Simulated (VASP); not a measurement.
Wanted: the native input for a VASP 6.6.1 run.

* Task: relaxation of cell and atoms
* Functional: PBE
* Potentials or basis: VASP PAW PBE potentials, release 64 (Sn_d, Te, S)
* Cutoff: 500 eV
* k mesh: 3 × 3 × 1
* Occupations: gaussian, width 0.15 eV
* Spin: no spin polarisation
* Dipole correction: no
* Further INCAR settings: ALGO = Normal; EDIFF = 1e-07; IBRION = 2; EDIFFG = -0.08; NSW = 36; ISIF = 3

The structure of Sn3TeS2 lies in POSCAR:

```
Sn3TeS2
1.0
    2.5604027600     -3.3571538600      0.0000000000
    2.5604027600      3.3571538600      0.0000000000
    0.0000000000      0.0000000000     10.9199547500
Sn Te S
3 1 2
Direct
    0.0000000000      0.0000000000      0.3330928500
    0.0000000000      0.0000000000      0.6669071500
    0.5000000000      0.5000000000      0.0000000000
    0.5000000000      0.5000000000      0.5000000000
    0.0000000000      0.0000000000      0.0000000000
    0.0000000000      0.0000000000      0.5000000000
```

The cell was generated, and may not be a known phase.

One way to write it, as run:

INCAR

```
PREC = Accurate
ENCUT = 500
EDIFF = 1E-7
ISMEAR = 0
SIGMA = 0.15
LREAL = F
LASPH = T
NELM = 120
ALGO = Normal
ISIF = 3
LWAVE = F
LCHARG = F
GGA = PE
IBRION = 2
NSW = 36
EDIFFG = -0.08
GGA_COMPAT = F
NELMIN = 4
```

KPOINTS

```
Automatic mesh
0
Gamma
  3 3 1
```

Potentials or basis: VASP PAW PBE potentials, release 64 (Sn_d, Te, S).

Run with:

```sh
$ cat potpaw_PBE.64/Sn_d/POTCAR potpaw_PBE.64/Te/POTCAR potpaw_PBE.64/S/POTCAR > POTCAR
$ mpirun -np 1 vasp_std > vasp.out
```

Results of the run:

The relaxed volume is 31.06 Å³/atom, the relaxed cell is a = 3.909 Å, b = 3.909 Å, c = 12.218 Å, α = 90.00°, β = 90.00°, γ = 93.60° and the space group after relaxing (to 0.1 Å) is Cmmm (No. 65). The energy gained by relaxing is 2053.4 meV/atom, the ionic steps are 36 and the pressure after relaxing is 0.0 GPa. The largest force after relaxing is 0.010 eV/Å and the band gap on the k mesh is zero (bands 30 and 31 overlap by 1.35 eV).

Caveat: the k points lie up to 0.54 Å⁻¹ apart in the final cell, too coarse for converged energies and pressures of a metal; spin-orbit coupling is left out, which moves the levels of the heavy elements.

Wall time 20 min on 1 thread of Intel Xeon 8481C, with other jobs on the host, peak memory 0.3 GiB.
